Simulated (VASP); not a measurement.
Set up this calculation in VASP 6.6.1, as the native input.

* Task: single point
* Functional: PBE
* Potentials or basis: VASP PAW PBE potentials, release 64 (Hg, Te)
* Cutoff: 500 eV
* k mesh: 10 × 10 × 8
* Occupations: gaussian, width 0.15 eV
* Spin: no spin polarisation
* Dipole correction: no
* Further INCAR settings: ALGO = Normal; EDIFF = 1e-06; NBANDS = 26

The structure of HgTe lies in POSCAR:

```
HgTe
1.0
    2.9664296356     -3.4783880534      0.0000000000
    2.9664296356      3.4783880534      0.0000000000
    0.0000000000      0.0000000000      5.8781767382
Hg Te
2 2
Direct
    0.3175700514      0.6824299486      0.7500000000
    0.6824299486      0.3175700514      0.2500000000
    0.7621936442      0.2378063558      0.7500000000
    0.2378063558      0.7621936442      0.2500000000
```

This cell differs from its parent crystal: atoms displaced along a vibrational mode.

One way to write it, as run:

INCAR

```
SYSTEM = HgTe
ALGO = Normal ; EDIFF = 1E-6
ENCUT = 500 ; GGA = PE
GGA_COMPAT = .False. ; ISIF = 2
ISMEAR = 0 ; LASPH = .True.
LCHARG = .True. ; LELF = .True.
LREAL = .False. ; LVHAR = .True.
LWAVE = .False. ; NBANDS = 26
NELM = 120 ; PREC = Accurate
SIGMA = 0.15
```

KPOINTS

```
k-points
0
Gamma
  10 10 8
  0 0 0
```

Potentials or basis: VASP PAW PBE potentials, release 64 (Hg, Te).

The run is started by

```sh
$ cat potpaw_PBE.64/Hg/POTCAR potpaw_PBE.64/Te/POTCAR > POTCAR
$ mpirun -np 1 vasp_std > vasp.out
```

It gave:

```yaml
Pressure: 0.3 GPa
Largest_force: 0.051 eV/Å
Band_gap_on_the_k_mesh: zero (bands 18 and 19 overlap by 2.25 eV)
```

Caveat: the cell differs from its parent crystal (atoms displaced along a vibrational mode); spin-orbit coupling is left out, which moves the levels of the heavy elements.

Run time: 7.9 min on 1 thread of Oxide Virtual Turin-like Processor, on a shared host, peak memory 0.49 GiB.
